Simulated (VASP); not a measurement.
A run of VASP 6.6.1 is set up as follows.

The input INCAR:

```
SYSTEM = Hf6SiO16
  PREC = Accurate
  ENCUT = 520
  EDIFF = 1E-6
  ISMEAR = -1
  SIGMA = 0.01
  LREAL = .FALSE.
  LASPH = .TRUE.
  NELM = 120
  ALGO = Normal
  ISIF = 2
  LWAVE = .FALSE.
  LCHARG = .TRUE.
  GGA = PE
  LELF = .TRUE.
  LVHAR = .TRUE.
  NELECT = 164.0
  NBANDS = 97
  GGA_COMPAT = .FALSE.
```

File KPOINTS:

```
Automatic mesh
0
G
  1 1 1
  0 0 0
```

File POSCAR:

```
Hf6SiO16
1.0
    0.0000000000      5.0697034800      5.1017273300
    5.2943205200      0.0000000000      5.1017273300
    5.2943205200      5.0697034800      0.0000000000
Hf Si O
6 1 16
Direct
    0.2286115395      0.0309257930     -0.0092200029
    0.7805939413      1.0112456122      0.4570783446
    0.2362304569      0.0275804121      0.4792129457
    0.7081192808      0.5457420154      0.0053342981
    0.2193157295      0.5064611742      0.4675528223
    0.7313482684      0.9995268799      0.9786322030
    0.3135825266      0.4701435340      0.9656317989
   -0.0493821142      0.2486757648      0.1470433450
    0.5554512476      0.9357686389      0.4466085739
    0.2919404261      0.3807952707      0.8124775187
    0.9423126092      0.9277628473      0.1402527641
    0.1894548895      0.3924747782      0.2596526236
    0.5899836188      0.9255058012      0.8135875357
    0.3686579888      0.6844096997      0.1378482998
    0.8814706236      0.1075458500      0.6439107635
    0.1310833005      0.8315336866      0.4470989740
    0.5826041553      0.3523218315      0.9633127677
    0.3938613756      0.0477491205      0.1480095459
    0.8853226095      0.5947004957      0.6760651193
    0.1805261696      0.1838644448      0.6865039860
    0.7823993060      0.6737545074      0.1296339279
    0.2525265663      0.7387694659      0.8169662176
    0.5507173522      0.3262973617      0.4006802329
```

Potentials or basis: VASP PAW PBE potentials, release 64 (Hf_pv, Si, O).

The run is started by

```sh
$ cat potpaw_PBE.64/Hf_pv/POTCAR potpaw_PBE.64/Si/POTCAR potpaw_PBE.64/O/POTCAR > POTCAR
$ mpirun -np 1 vasp_gam > vasp.out
```

Predict the largest force.

0.169 eV/Å.

Forces on the atoms (eV/Å):
```
Hf   0.013  0.063  0.008
Hf   0.020 -0.027  0.000
Hf  -0.008  0.008  0.003
Hf   0.070 -0.014 -0.014
Hf  -0.027  0.009  0.021
Hf  -0.001 -0.013 -0.086
Si   0.026  0.037 -0.030
O   -0.064 -0.036 -0.059
O    0.087 -0.045  0.038
O   -0.105 -0.067 -0.078
O    0.031 -0.045  0.063
O    0.056  0.137 -0.043
O    0.011  0.018  0.002
O    0.029  0.042  0.011
O   -0.056  0.072 -0.030
O    0.027 -0.033 -0.006
O   -0.036  0.116  0.061
O   -0.016  0.007 -0.022
O    0.013  0.058  0.034
O   -0.024  0.026  0.042
O   -0.043 -0.157  0.032
O    0.026 -0.127  0.109
O   -0.030 -0.026 -0.055
```

Caveat: the k points lie up to 1.06 Å⁻¹ apart, too coarse for converged energies, forces and pressures; the cell carries a net charge on a neutralising background, which shifts energy and pressure.

Timing: the PBE single point behind this (23 atoms in its input) took 95 s of wall time on one MPI rank of Intel Xeon (Emerald Rapids). The host was shared with other jobs.
